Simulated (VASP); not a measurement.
Wanted: the native input for a VASP 6.6.1 run.

```yaml
Task: relaxation of cell and atoms
Functional: LDA
Potentials_or_basis: VASP PAW LDA potentials, release 64 (Ga_d, Sb)
Cutoff: 500 eV
k_mesh: 12 × 12 × 12
Occupations: gaussian, width 0.1 eV
Spin: no spin polarisation
Dipole_correction: no
Further_INCAR_settings: ALGO = Normal; EDIFF = 1e-07; IBRION = 2; EDIFFG = -0.002; NSW = 100; ISIF = 3
```

The structure of GaSb lies in POSCAR:

```
GaSb
1.0
    0.0000000000      3.0686043200      3.0686043200
    3.0686043200      0.0000000000      3.0686043200
    3.0686043200      3.0686043200      0.0000000000
Ga Sb
1 1
Direct
    0.0000000000      0.0000000000      0.0000000000
    0.2500000000      0.2500000000      0.2500000000
```

One way to write it, as run:

INCAR

```
  ALGO = Normal
  EDIFF = 1E-7
  EDIFFG = -0.002
  ENCUT = 500
  GGA = CA
  GGA_COMPAT = F
  IBRION = 2
  ISIF = 3
  ISMEAR = 0
  LASPH = T
  LCHARG = F
  LREAL = F
  LWAVE = F
  NELM = 120
  NELMIN = 4
  NSW = 100
  PREC = Accurate
  SIGMA = 0.1
```

KPOINTS

```
k-points
0
Gamma
  12 12 12
```

Potentials or basis: VASP PAW LDA potentials, release 64 (Ga_d, Sb).

Launch:

```sh
$ cat potpaw_LDA.64/Ga_d/POTCAR potpaw_LDA.64/Sb/POTCAR > POTCAR
$ mpirun -np 1 vasp_std > vasp.out
```

It gave:

| Quantity | Value |
| --- | --- |
| Relaxed volume | 27.77 Å³/atom |
| Relaxed cell | a = 4.283 Å, b = 4.283 Å, c = 4.283 Å, α = 60.00°, β = 60.00°, γ = 60.00° |
| Space group after relaxing (to 0.1 Å) | F-43m (No. 216) |
| Energy gained by relaxing | 7.3 meV/atom |
| Ionic steps | 3 |
| Pressure after relaxing | 0.0 GPa |
| Band gap on the k mesh | 0.09 eV |

Caveat: semilocal functionals underestimate gaps, and a narrow one can read as zero; spin-orbit coupling is left out, which moves the levels of the heavy elements.

It took 87 s on 1 thread of AMD EPYC 7R43 64-Core Processor (Zen 3), with other jobs on the host, peak memory 0.17 GiB.
